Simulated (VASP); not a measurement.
Here is a VASP 6.6.1 calculation.

INCAR

```
SYSTEM = La
PREC     = Accurate       ! precision mode
ENCUT    = 520            ! plane-wave cutoff, eV
EDIFF    = 1E-7           ! SCF threshold, eV
ISMEAR   = -1             ! smearing method
SIGMA    = 0.1            ! smearing width, eV
LREAL    = .FALSE.        ! projectors in reciprocal space
LASPH    = .TRUE.         ! aspherical terms in the spheres
NELM     = 100            ! most SCF steps
ALGO     = Normal         ! electronic algorithm
ISIF     = 2              ! what is computed and relaxed
LWAVE    = .FALSE.        ! write WAVECAR
LCHARG   = .FALSE.        ! write CHGCAR
NBANDS   = 24             ! bands
```

File KPOINTS:

```
Automatic mesh
0
G
  7 7 10
  0 0 0
```

POSCAR

```
La
1.0
    5.5711900059      0.0000000000      0.0000000000
   -2.7855950029      4.8247920744      0.0000000000
    0.0000000000      0.0000000000      3.3376983758
La
3
Direct
    1.0000000000      1.0000000000      0.0000000000
    0.3333333333      0.6666666667      0.5000000000
    0.6666666667      0.3333333333      0.5000000000
```

Potentials or basis: VASP PAW LDA potentials, release 64 (La).

Command:

```bash
$ cat potpaw_LDA.64/La/POTCAR > POTCAR
$ mpirun -np 1 vasp_std > vasp.out
```

(1) Estimate the band gap on the k mesh.

(2) Estimate the pressure.

Results:

(1) zero (an odd number of electrons rules out a gap without spin polarisation).

(2) 2.7 GPa.

Caveat: spin-orbit coupling is left out, which moves the levels of the heavy elements.

Timing: the LDA single point behind this (3 atoms in its input) took 3.8 min of wall time on one MPI rank of Intel Xeon 8259CL. The host was shared with other jobs.
